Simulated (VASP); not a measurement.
MgO: single point with PBEsol

The system is MgO.

```
Mg O
1.0
     4.21421    0.00000    0.00000
     0.00000   -4.21421    0.00000
     0.00000    0.00000   -4.21421
Mg O
4 4
Direct
  0.10067 0.10067 0.00000
  0.50000 0.50000 0.00000
  0.50000 0.00000 0.50000
  0.00000 0.50000 0.50000
  0.50000 0.00000 0.00000
  0.00000 0.50000 0.00000
  0.00000 0.00000 0.50000
  0.50000 0.50000 0.50000
```

This cell differs from its parent crystal: atom 1 (Mg) moved -0.600 Å towards its neighbour atom 2 (Mg) at 2.980 Å.

| Property | Result |
| --- | --- |
| Program | VASP 6.6.1 |
| Task | single point |
| Functional | PBEsol |
| Potentials or basis | VASP PAW PBE potentials, release 64 (Mg, O) |
| Cutoff | 520 eV |
| k mesh | 6 × 6 × 6 |
| Occupations | gaussian, width 0.05 eV |
| Spin | no spin polarisation |

```json
{"Pressure": "10.7 GPa", "Largest force": "8.043 eV/Å", "Band gap on the k mesh": "4.54 eV"}
```

Forces on the atoms (eV/Å):
```
Mg  -5.687  5.687  0.000
Mg   1.634 -1.634  0.000
Mg   0.999  0.388  0.000
Mg  -0.388 -0.999  0.000
O    3.087  0.142  0.000
O   -0.142 -3.087  0.000
O    0.663 -0.663  0.000
O   -0.165  0.165  0.000
```

Stress tensor (GPa, compression positive):
```
15.76  3.47  0.00
 3.47 15.76  0.00
 0.00  0.00  0.54
```

Levels at points of the mesh, in eV from the valence-band top:
```csv
k point,band 13,band 14,band 15,band 16,band 17,band 18,band 19,band 20
"(0.00, 0.00, 0.00)",-1.24,-0.07,0.00,0.00,4.54,8.66,8.73,9.22
"(0.50, 0.00, 0.00)",-0.91,-0.90,-0.60,-0.58,7.55,8.08,10.13,10.81
"(0.00, 0.00, 0.50)",-0.94,-0.71,-0.70,-0.65,7.90,7.94,10.28,10.50
"(0.50, 0.50, 0.00)",-1.00,-0.64,-0.58,-0.38,8.64,9.30,9.41,9.76
"(0.00, 0.50, 0.50)",-0.85,-0.80,-0.63,-0.32,8.93,8.99,9.53,9.61
"(0.50, 0.50, 0.50)",-0.59,-0.53,-0.39,-0.28,7.41,7.66,7.82,7.97
```

Run time: 68 s on 1 thread of Intel(R) Xeon(R) Platinum 8375C CPU @ 2.90GHz (Ice Lake), with other jobs on the host, peak memory 0.22 GiB.

Caveat: the cell differs from its parent crystal (atom 1 (Mg) moved -0.600 Å towards its neighbour atom 2 (Mg) at 2.980 Å); the stress differs along the axes, from 1 to 16 GPa; the PAW data sets were made with another functional, which shifts forces and pressure a little.
